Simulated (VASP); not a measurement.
# Mn2Cu (P-3m1) in VASP: further runs, part 2 of 2

VASP 6.6.1.

### 3 Single point, PBE, collinear spin, ferromagnetic start

This run uses another cell than the first one, of 14.17 Å³/atom.

INCAR reads:

```
PREC = Accurate
ENCUT = 600
EDIFF = 1E-6
ISMEAR = 0
SIGMA = 0.1
LREAL = False
LASPH = True
NELM = 200
ALGO = Normal
ISIF = 2
LWAVE = False
LCHARG = True
ISPIN = 2
MAGMOM = 4 4 4 4 0 0
LORBIT = 11
LMAXMIX = 4
GGA = PE
LELF = True
LVHAR = True
NBANDS = 50
GGA_COMPAT = False
```

KPOINTS reads:

```
Automatic mesh
0
Gamma
  6 6 2
```

POSCAR reads:

```
Mn2Cu
1.0
    3.5016605211      0.0000000000      0.0000000000
   -1.7508302605      3.0325269667      0.0000000000
    0.0000000000      0.0000000000      8.0053499191
Mn Cu
4 2
Direct
    0.3333333333      0.6666666667      0.7707943129
    0.3333333333      0.6666666667      0.0992340178
    0.6666666667      0.3333333333      0.9007659822
    0.6666666667      0.3333333333      0.2292056871
    0.3333333333      0.6666666667      0.4180814258
    0.6666666667      0.3333333333      0.5819185742
```

Potentials or basis: VASP PAW PBE potentials, release 64 (Mn_pv, Cu).

Run with:

```console
> cat potpaw_PBE.64/Mn_pv/POTCAR potpaw_PBE.64/Cu/POTCAR > POTCAR
> mpirun -np 1 vasp_std > vasp.out
```

OUTCAR:

```text
PREC = Accurate
   ENCUT = 600
   EDIFF = 1E-6
   ISMEAR = 0
   LREAL = False
   LASPH = True
   NELM = 200
   ISIF = 2
   ISPIN = 2
   LORBIT = 11
   GGA = PE

 ion  position               nearest neighbor table
   1  0.333  0.667  0.771-   3 2.27   3 2.27   3 2.27   6 2.52   6 2.52   6 2.52   2 2.63   5 2.82

   2  0.333  0.667  0.099-   4 2.27   4 2.27   4 2.27   5 2.55   3 2.57   3 2.57   3 2.57   1 2.63

   3  0.667  0.333  0.901-   1 2.27   1 2.27   1 2.27   6 2.55   2 2.57   2 2.57   2 2.57   4 2.63

   4  0.667  0.333  0.229-   2 2.27   2 2.27   2 2.27   5 2.52   5 2.52   5 2.52   3 2.63   6 2.82

   5  0.333  0.667  0.418-   6 2.41   6 2.41   6 2.41   4 2.52   4 2.52   4 2.52   2 2.55   1 2.82

   6  0.667  0.333  0.582-   5 2.41   5 2.41   5 2.41   1 2.52   1 2.52   1 2.52   3 2.55   4 2.82

  LATTYP: Found a hexagonal cell.
 ALAT       =     3.5016605211
 C/A-ratio  =     2.2861582015

  Lattice vectors:

 A1 = (   3.5016605211,   0.0000000000,   0.0000000000)
 A2 = (  -1.7508302605,   3.0325269667,   0.0000000000)
 A3 = (   0.0000000000,   0.0000000000,   8.0053499191)

Analysis of symmetry for initial positions (statically):
[... 1662 lines left out ...]
  Total       -5.7380881     -5.7380881     -6.3514496     -0.0000000      0.0000000      0.0000000
  in kB     -108.1480672   -108.1480672   -119.7083406     -0.0000000      0.0000000      0.0000000
  external PRESSURE =    -112.0014917 kB  Pullay stress =       0.0000000 kB

 VOLUME and BASIS-vectors are now :
 -----------------------------------------------------------------------------
  energy-cutoff  :      600.00
  volume of cell :       85.01
      direct lattice vectors                 reciprocal lattice vectors
     3.501660521  0.000000000  0.000000000     0.285578797  0.164878995  0.000000000
    -1.750830260  3.032526967  0.000000000     0.000000000  0.329757991  0.000000000
     0.000000000  0.000000000  8.005349919     0.000000000  0.000000000  0.124916463

 POSITION                                       TOTAL-FORCE (eV/Angst)
 -----------------------------------------------------------------------------------
     -0.00000      2.02168      6.17048         0.000000     -0.000000      1.197463
     -0.00000      2.02168      0.79440        -0.000000     -0.000000      0.439572
      1.75083      1.01084      7.21095        -0.000000      0.000000     -0.439572
      1.75083      1.01084      1.83487        -0.000000      0.000000     -1.197463
     -0.00000      2.02168      3.34689         0.000000     -0.000000     -0.149517
      1.75083      1.01084      4.65846        -0.000000      0.000000      0.149517
 -----------------------------------------------------------------------------------
    total drift:                                0.000000     -0.000000     -0.000000

  FREE ENERGIE OF THE ION-ELECTRON SYSTEM (eV)
  ---------------------------------------------------
  free  energy   TOTEN  =       -39.4861816045 eV

  energy  without entropy=      -39.4509004862  energy(sigma->0) =      -39.46854105

 total charge

# of ion       s       p       d       tot
------------------------------------------
    1        0.399   6.264   5.144  11.807
    2        0.419   6.293   5.134  11.846
    3        0.419   6.293   5.134  11.846
    4        0.399   6.264   5.144  11.807
    5        0.510   0.357   9.133  10.001
    6        0.510   0.357   9.133  10.001
--------------------------------------------------
tot          2.657  25.829  38.823  67.309

 magnetization (x)

# of ion       s       p       d       tot
------------------------------------------
    1       -0.000  -0.000   0.000   0.000
    2        0.000   0.000   0.001   0.001
    3        0.000   0.000   0.001   0.001
    4       -0.000  -0.000   0.000   0.000
    5       -0.000  -0.000   0.000  -0.000
    6       -0.000  -0.000   0.000  -0.000
--------------------------------------------------
tot         -0.000  -0.000   0.002   0.002
```

Run time: 6.4 min. Hardware: 1 thread of Oxide Virtual Turin-like, shared host; peak memory 0.27 GiB.

What came out:

- Free energy: -39.4862 eV
- Pressure: -11.2 GPa
- Largest force: 1.197 eV/Å
- Band gap on the k mesh: zero (filled and empty bands overlap)
- Net moment: 0.00 μB per cell
- Valence electrons inside the program's atomic spheres: Mn 11.81, 11.85 (each value once); Cu 10.00

Forces in eV/Å, atoms in the order of the input:
```
Mn   0.000  0.000  1.197
Mn   0.000  0.000  0.440
Mn   0.000  0.000 -0.440
Mn   0.000  0.000 -1.197
Cu   0.000  0.000 -0.150
Cu   0.000  0.000  0.150
```

Levels at points of the mesh, in eV from the Fermi level:
Spin up:
| k point | band 33 | band 34 | band 35 | band 36 | band 37 | band 38 | band 39 | band 40 | band 41 | band 42 |
| --- | --- | --- | --- | --- | --- | --- | --- | --- | --- | --- |
| (0.00, 0.00, 0.00) | -1.46 | -1.17 | -1.17 | 0.15 | 0.20 | 0.41 | 0.41 | 0.86 | 0.86 | 1.17 |
| (0.50, 0.00, 0.00) | -1.08 | -0.93 | -0.63 | -0.47 | -0.36 | -0.15 | -0.13 | 0.37 | 0.40 | 0.90 |
| (0.00, 0.00, 0.50) | -1.46 | -1.44 | -1.44 | -0.39 | 0.48 | 0.48 | 0.81 | 0.81 | 1.20 | 1.20 |
| (0.50, 0.00, 0.50) | -1.35 | -0.87 | -0.75 | -0.41 | -0.16 | -0.13 | 0.28 | 0.68 | 0.74 | 0.98 |
Spin down:
```csv
k point,band 34,band 35,band 36,band 37,band 38,band 39,band 40,band 41
"(0.00, 0.00, 0.00)",-1.17,-1.17,0.15,0.20,0.41,0.41,0.87,0.87
"(0.50, 0.00, 0.00)",-0.93,-0.63,-0.47,-0.36,-0.15,-0.13,0.37,0.41
"(0.00, 0.00, 0.50)",-1.44,-1.44,-0.39,0.48,0.48,0.81,0.81,1.20
"(0.50, 0.00, 0.50)",-0.87,-0.75,-0.41,-0.16,-0.13,0.28,0.68,0.74
```

Caveat: the k points lie up to 0.39 Å⁻¹ apart, too coarse for converged energies and pressures of a metal; the moments typed at the start vanished in this run; forces of over 1 eV/Å act on the atoms, so gaps and moduli don't describe the material at rest.
